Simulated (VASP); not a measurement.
# InSe (R3m) in VASP: further runs, part 2 of 2

VASP 6.6.1. The steps go on from the part before.

### Step 4. Electric field gradients, PBE (29.10 Å³/atom)

This run uses another cell than the first one, of 29.10 Å³/atom.

Contents of INCAR:

```
PREC     = Accurate       # precision mode
ENCUT    = 520            # plane-wave cutoff, eV
EDIFF    = 1E-8           # SCF threshold, eV
ISMEAR   = -1             # smearing method
SIGMA    = 0.01           # smearing width, eV
LREAL    = F              # projectors in reciprocal space
LASPH    = T              # aspherical terms in the spheres
NELM     = 80             # most SCF steps
ALGO     = Normal         # electronic algorithm
ISIF     = 2              # what is computed and relaxed
LWAVE    = F              # write WAVECAR
LCHARG   = F              # write CHGCAR
GGA      = PE             # functional
LEFG     = T            
NBANDS   = 27             # bands
```

Contents of KPOINTS:

```
regular mesh
0
Gamma
  7 7 7
```

Contents of POSCAR:

```
InSe
1.0
    2.0066442162      1.1585365784      8.3443003359
   -2.0066442162      1.1585365784      8.3443003359
    0.0000000000     -2.3170731568      8.3443003359
In Se
2 2
Direct
    0.0000000000      0.0000000000      0.0000000000
    0.1122000000      0.1122000000      0.1122000000
    0.6155000000      0.6155000000      0.6155000000
    0.8300000000      0.8300000000      0.8300000000
```

Potentials or basis: VASP PAW PBE potentials, release 64 (In_d, Se).

Launch:

```bash
$ cat potpaw_PBE.64/In_d/POTCAR potpaw_PBE.64/Se/POTCAR > POTCAR
$ mpirun -np 1 vasp_std > vasp.out
```

OUTCAR:

```text
PREC = Accurate
   ENCUT = 520
   EDIFF = 1E-8
   ISMEAR = -1
   LREAL = F
   LASPH = T
   NELM = 80
   ISIF = 2
   GGA = PE

 ion  position               nearest neighbor table
   1  0.000  0.000  0.000-   3 2.65   3 2.65   3 2.65   2 2.81
   2  0.112  0.112  0.112-   4 2.65   4 2.65   4 2.65   1 2.81
   3  0.615  0.615  0.615-   1 2.65   1 2.65   1 2.65
   4  0.830  0.830  0.830-   2 2.65   2 2.65   2 2.65

  LATTYP: Found a trigonal (rhomboedric) cell.
 ALAT       =     8.6600332626
 COS(alpha) =     0.8926179648

  Lattice vectors:
[... 946 lines left out ...]
---------------------------------------------------------------------
 ion       V_xx      V_yy      V_zz      V_xy      V_xz      V_yz
---------------------------------------------------------------------
   1      51.643    51.643  -103.286     0.000    -0.000    -0.000
   2      51.799    51.799  -103.598    -0.000     0.000     0.000
   3      28.910    28.910   -57.820    -0.000    -0.000    -0.000
   4      30.858    30.858   -61.715     0.000     0.000     0.000
---------------------------------------------------------------------

 Electric field gradients after diagonalization (V/A^2)
 (convention: |V_zz| > |V_xx| > |V_yy|)
----------------------------------------------------------------------
 ion       V_xx      V_yy      V_zz     asymmetry (V_yy - V_xx)/ V_zz
----------------------------------------------------------------------
   1      51.643    51.643  -103.286       0.000
   2      51.799    51.799  -103.598       0.000
   3      28.910    28.910   -57.820       0.000
   4      30.858    30.858   -61.715       0.000
----------------------------------------------------------------------

           NMR quadrupolar parameters

 Cq : quadrupolar parameter    Cq=e*Q*V_zz/h
 eta: asymmetry parameters     (V_yy - V_xx)/ V_zz
 Q  : nuclear electric quadrupole moment in mb (millibarn)
----------------------------------------------------------------------
 ion       Cq(MHz)       eta       Q (mb)
----------------------------------------------------------------------
   1      -0.250       0.000       1.000
   2      -0.250       0.000       1.000
   3      -0.140       0.000       1.000
   4      -0.149       0.000       1.000
----------------------------------------------------------------------
```

OSZICAR:

```text
N       E                     dE             d eps       ncg     rms          rms(c)
DAV:   1     0.341367663714E+03    0.34137E+03   -0.17232E+04  2376   0.154E+03
DAV:   2     0.259191072565E+02   -0.31545E+03   -0.30590E+03  2425   0.391E+02
DAV:   3    -0.127936930969E+02   -0.38713E+02   -0.38006E+02  3001   0.145E+02
[... 10 lines left out ...]
DAV:  14    -0.141415425146E+02   -0.11350E-05   -0.30027E-06  2712   0.160E-02    0.299E-03
DAV:  15    -0.141415426216E+02   -0.10699E-06   -0.21609E-07  2970   0.378E-03    0.777E-04
DAV:  16    -0.141415425972E+02    0.24371E-07   -0.65883E-08  2282   0.154E-03    0.688E-04
DAV:  17    -0.141415426076E+02   -0.10337E-07   -0.42829E-09  1653   0.607E-04    0.507E-04
DAV:  18    -0.141415426179E+02   -0.10372E-07   -0.19662E-09  1425   0.474E-04    0.234E-04
DAV:  19    -0.141415426269E+02   -0.89694E-08   -0.12546E-09  1287   0.411E-04
   1 F= -.14141543E+02 E0= -.14141543E+02  d E =-.113721E-13
```

stdout:

```text
POSCAR found type information on POSCAR InSe
 POSCAR found :  2 types and       4 ions
 scaLAPACK will be used
 LDA part: xc-table for (Slater+PW92), standard interpolation
 POSCAR, INCAR and KPOINTS ok, starting setup
 FFT: planning ... GRIDC
 FFT: planning ... GRID_SOFT
 FFT: planning ... GRID
 WAVECAR not read
 entering main loop
ion   1

ion   2

ion   3

ion   4
```

It took 12 min on 1 thread of Intel Xeon Platinum 8259CL at 2.50GHz (Skylake/Cascade Lake), shared host; peak memory 0.59 GiB.

What came out:

* Free energy: -14.1415 eV
* Pressure: 2.4 GPa
* Largest force: 0.192 eV/Å
* Band gap on the k mesh: 0.71 eV (least direct gap 0.72 eV)
* Largest electric field gradient by atom: In -103.3, -103.6; Se -57.8, -61.7 V/Å²

Forces in eV/Å, atoms in the order of the input:
```
In   0.000  0.000  0.192
In   0.000  0.000 -0.189
Se   0.000  0.000 -0.107
Se   0.000  0.000  0.104
```

Levels at points of the mesh, in eV from the valence-band top:
```
           k point  band 15  band 16  band 17  band 18  band 19  band 20  band 21  band 22  band 23  band 24
(0.00, 0.00, 0.00)    -1.42    -1.18    -1.18    -1.05    -1.05     1.89     2.23     4.50     4.50     5.26
```

Electric field gradients, principal values (V/Å²):
| atom | least | middle | greatest (by size) |
| --- | --- | --- | --- |
| 1 In | 51.643 | 51.643 | -103.286 |
| 2 In | 51.799 | 51.799 | -103.598 |
| 3 Se | 28.910 | 28.910 | -57.820 |
| 4 Se | 30.858 | 30.858 | -61.715 |

Caveat: without QUAD_EFG the Cq values of the log hold for a quadrupole moment of 1 mb, not for the nuclei; spin-orbit coupling is left out, which moves the levels of the heavy elements.

### Step 5. Electric field gradients, PBE (29.96 Å³/atom)

This run uses another cell than the first one, of 29.96 Å³/atom.

Contents of INCAR:

```
ALGO = Normal
EDIFF = 1E-8
ENCUT = 520
GGA = PE
ISIF = 2
ISMEAR = -1
LASPH = T
LCHARG = F
LEFG = T
LREAL = F
LWAVE = F
NBANDS = 27
NELM = 100
PREC = Accurate
SIGMA = 0.01
```

Contents of KPOINTS:

```
k-points
0
Gamma
  7 7 7
```

Contents of POSCAR:

```
InSe
1.0
    2.0263184533      1.1698955045      8.4261124190
   -2.0263184533      1.1698955045      8.4261124190
    0.0000000000     -2.3397910090      8.4261124190
In Se
2 2
Direct
    0.0000000000      0.0000000000      0.0000000000
    0.1122000000      0.1122000000      0.1122000000
    0.6155000000      0.6155000000      0.6155000000
    0.8300000000      0.8300000000      0.8300000000
```

Potentials or basis: VASP PAW PBE potentials, release 64 (In_d, Se).

Launch:

```bash
$ cat potpaw_PBE.64/In_d/POTCAR potpaw_PBE.64/Se/POTCAR > POTCAR
$ mpirun -np 1 vasp_std > vasp.out
```

OUTCAR:

```text
EDIFF = 1E-8
   ENCUT = 520
   GGA = PE
   ISIF = 2
   ISMEAR = -1
   LASPH = T
   LREAL = F
   NELM = 100
   PREC = Accurate

 ion  position               nearest neighbor table
   1  0.000  0.000  0.000-   3 2.67   3 2.67   3 2.67   2 2.84
   2  0.112  0.112  0.112-   4 2.67   4 2.67   4 2.67   1 2.84
   3  0.615  0.615  0.615-   1 2.67   1 2.67   1 2.67
   4  0.830  0.830  0.830-   2 2.67   2 2.67   2 2.67

  LATTYP: Found a trigonal (rhomboedric) cell.
 ALAT       =     8.7449409640
 COS(alpha) =     0.8926179648

  Lattice vectors:

 A1 = (   2.0263184533,   1.1698955045,   8.4261124190)
 A2 = (  -2.0263184533,   1.1698955045,   8.4261124190)
[... 945 lines left out ...]
 ion       V_xx      V_yy      V_zz      V_xy      V_xz      V_yz
---------------------------------------------------------------------
   1      49.619    49.619   -99.238    -0.000     0.000    -0.000
   2      49.780    49.780   -99.560     0.000     0.000     0.000
   3      28.563    28.563   -57.126     0.000    -0.000    -0.000
   4      30.392    30.392   -60.783     0.000    -0.000     0.000
---------------------------------------------------------------------

 Electric field gradients after diagonalization (V/A^2)
 (convention: |V_zz| > |V_xx| > |V_yy|)
----------------------------------------------------------------------
 ion       V_xx      V_yy      V_zz     asymmetry (V_yy - V_xx)/ V_zz
----------------------------------------------------------------------
   1      49.619    49.619   -99.238       0.000
   2      49.780    49.780   -99.560       0.000
   3      28.563    28.563   -57.126       0.000
   4      30.392    30.392   -60.783       0.000
----------------------------------------------------------------------

           NMR quadrupolar parameters

 Cq : quadrupolar parameter    Cq=e*Q*V_zz/h
 eta: asymmetry parameters     (V_yy - V_xx)/ V_zz
 Q  : nuclear electric quadrupole moment in mb (millibarn)
----------------------------------------------------------------------
 ion       Cq(MHz)       eta       Q (mb)
----------------------------------------------------------------------
   1      -0.240       0.000       1.000
   2      -0.241       0.000       1.000
   3      -0.138       0.000       1.000
   4      -0.147       0.000       1.000
----------------------------------------------------------------------
```

OSZICAR:

```text
N       E                     dE             d eps       ncg     rms          rms(c)
DAV:   1     0.335706589501E+03    0.33571E+03   -0.17164E+04  2376   0.153E+03
DAV:   2     0.258718547897E+02   -0.30983E+03   -0.30046E+03  2382   0.382E+02
DAV:   3    -0.127715679913E+02   -0.38643E+02   -0.37949E+02  2973   0.145E+02
DAV:   4    -0.145552666193E+02   -0.17837E+01   -0.17779E+01  2746   0.320E+01
DAV:   5    -0.146302279472E+02   -0.74961E-01   -0.74947E-01  3689   0.642E+00    0.625E+00
DAV:   6    -0.141854312411E+02    0.44480E+00   -0.90758E-01  3347   0.149E+01    0.388E+00
DAV:   7    -0.141758014367E+02    0.96298E-02   -0.34313E-01  3221   0.366E+00    0.127E+00
DAV:   8    -0.141753504750E+02    0.45096E-03   -0.26859E-02  3552   0.174E+00    0.523E-01
DAV:   9    -0.141765333748E+02   -0.11829E-02   -0.60672E-03  2965   0.648E-01    0.157E-01
DAV:  10    -0.141765708266E+02   -0.37452E-04   -0.40880E-04  3106   0.161E-01    0.760E-02
DAV:  11    -0.141767096991E+02   -0.13887E-03   -0.22180E-04  2885   0.109E-01    0.249E-02
DAV:  12    -0.141767066355E+02    0.30636E-05   -0.18265E-05  3537   0.415E-02    0.157E-02
DAV:  13    -0.141767105926E+02   -0.39572E-05   -0.82845E-06  3015   0.163E-02    0.752E-03
DAV:  14    -0.141767117299E+02   -0.11372E-05   -0.32332E-06  2711   0.168E-02    0.296E-03
DAV:  15    -0.141767118557E+02   -0.12580E-06   -0.28640E-07  2927   0.433E-03    0.698E-04
DAV:  16    -0.141767118375E+02    0.18213E-07   -0.70372E-08  2346   0.158E-03    0.739E-04
DAV:  17    -0.141767118465E+02   -0.90663E-08   -0.44691E-09  1630   0.610E-04
   1 F= -.14176712E+02 E0= -.14176712E+02  d E =-.373313E-12
```

stdout:

```text
POSCAR found type information on POSCAR InSe
 POSCAR found :  2 types and       4 ions
 scaLAPACK will be used
 LDA part: xc-table for (Slater+PW92), standard interpolation
 POSCAR, INCAR and KPOINTS ok, starting setup
 FFT: planning ... GRIDC
 FFT: planning ... GRID_SOFT
 FFT: planning ... GRID
 WAVECAR not read
 entering main loop
ion   1

ion   2

ion   3

ion   4
```

Wall time 15 min (1 thread of Intel Xeon Platinum 8259CL at 2.50GHz (Skylake/Cascade Lake), shared host); peak memory 0.7 GiB.

Results:

```
Free energy                             : -14.1767 eV
Pressure                                : 0.9 GPa
Largest force                           : 0.102 eV/Å
Band gap on the k mesh                  : 0.64 eV (least direct gap 0.67 eV)
Largest electric field gradient by atom : In -99.2, -99.6; Se -57.1, -60.8 V/Å²
```

Forces on the atoms (eV/Å):
```
In   0.000  0.000  0.082
In   0.000  0.000 -0.080
Se   0.000  0.000  0.101
Se   0.000  0.000 -0.102
```

Electric field gradients, principal values (V/Å²):
```
atom   least  middle  greatest (by size)
1 In  49.619  49.619             -99.238
2 In  49.780  49.780             -99.560
3 Se  28.563  28.563             -57.126
4 Se  30.392  30.392             -60.783
```

Caveat: without QUAD_EFG the Cq values of the log hold for a quadrupole moment of 1 mb, not for the nuclei; spin-orbit coupling is left out, which moves the levels of the heavy elements. A k mesh can miss the band edges.

### Step 6. Summary

| cell | gap on the mesh (eV) | pressure (GPa) | largest force (eV/Å) |
| --- | --- | --- | --- |
| a = 8.573 Å, angles 26.8°, 4 atoms | 0.79 | 4.2 | 0.34 |
| a = 8.660 Å, angles 26.8°, 4 atoms | 0.71 | 2.4 | 0.19 |
| a = 8.745 Å, angles 26.8°, 4 atoms | 0.64 | 0.9 | 0.10 |

Alike in all rows: task electric field gradients; level PBE; potentials or basis VASP PAW PBE potentials, release 64 (In_d, Se); no spin polarisation; k mesh 7 × 7 × 7; cutoff (eV) 520; smearing fermi-dirac 0.01 eV.

Caveats: spin-orbit coupling is left out, which moves the levels of the heavy elements; the cell stands under pressure (at least some runs).

Total energies depend on the potentials used, so only differences within one code and one set of settings carry meaning.
